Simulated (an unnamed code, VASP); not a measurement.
## Fe in VASP and in the unnamed code

INCAR

```
SYSTEM = Fe
PREC = Accurate ; ENCUT = 520
EDIFF = 1E-6 ; ISMEAR = -1
SIGMA = 0.05 ; LREAL = .False.
LASPH = .True. ; NELM = 150
ALGO = Normal ; ISIF = 2
LWAVE = .False. ; LCHARG = .False.
ISPIN = 2 ; MAGMOM = 1.988
LORBIT = 11 ; LMAXMIX = 4
NBANDS = 14
```

KPOINTS

```
Automatic mesh
0
Gamma
  26 26 26
  0 0 0
```

File POSCAR:

```
Fe
1.0
   -1.3745984210      1.3745984210      1.3745984210
    1.3745984210     -1.3745984210      1.3745984210
    1.3745984210      1.3745984210     -1.3745984210
Fe
1
Direct
    0.0000000000      0.0000000000      0.0000000000
```

Input for the unnamed code:

```yaml
crystal:
  lattice:
    - [-1.374598421, 1.374598421, 1.374598421]
    - [1.374598421, -1.374598421, 1.374598421]
    - [1.374598421, 1.374598421, -1.374598421]
  atoms:
    - { symbol: Fe, position: [0.0, 0.0, 0.0], spin: 1.988 }
hamiltonian:
  xc: lda
  pseudopotentials:
    kind: paw
    paw:
      Fe: "pseudopotentials/Fe.paw"
basis:
  ecutwfc: 420
  fft_grid_basis: typed
kpoints:
  mp_grid: { grid: [26, 26, 26], shift: [0, 0, 0] }
magnetization:
  spin_polarized: true
scf:
  occupations: { method: fermi_dirac, width: 0.05 }
  lower_state_search: "off"
output:
  stress: true
  write_density: true
  write_potential: true
  elf: true
  volumetric_format: npy
```

Alike in both runs: task single point; functional LDA; k mesh 26 × 26 × 26; occupations fermi-dirac, width 0.05 eV; collinear spin.

```csv
,VASP,unnamed code
version,VASP 6.6.1,unnamed code
potentials or method,"VASP PAW LDA potentials, release 64 (Fe), cutoff 520 eV","plane waves (420 eV) with PAW, scalar-relativistic"
valence electrons in the cell,8,16
```

```tsv
	VASP	unnamed code	unnamed code less VASP
pressure (GPa)	-0.6	0.3	+0.96
net moment per atom (μB)	1.95	1.99	+0.035
size of the moment on the site where the two differ most (μB)	1.92	1.99	+0.068
```

LDA's correlation is that of Perdew and Zunger in VASP and of Perdew and Wang (1992) in the unnamed code. Site moments also hang on the region over which each program counts them. VASP's potentials hold 8 valence electrons a cell and the unnamed code's 16, so a difference there can come from the potentials and not from the codes.

Run times:

- unnamed code: 10 s of wall time on 2 threads of an Arm Neoverse V1, started by `dft run input.yaml --threads 2 --pin off --max-ram 5120MiB --backend cpu --events-out ev --progress --plain --runs-dir out`.

Each time is that of a single run on a host shared with other jobs, which can slow it. A run may also have computed things that aren't shown. The unnamed code was a development build.
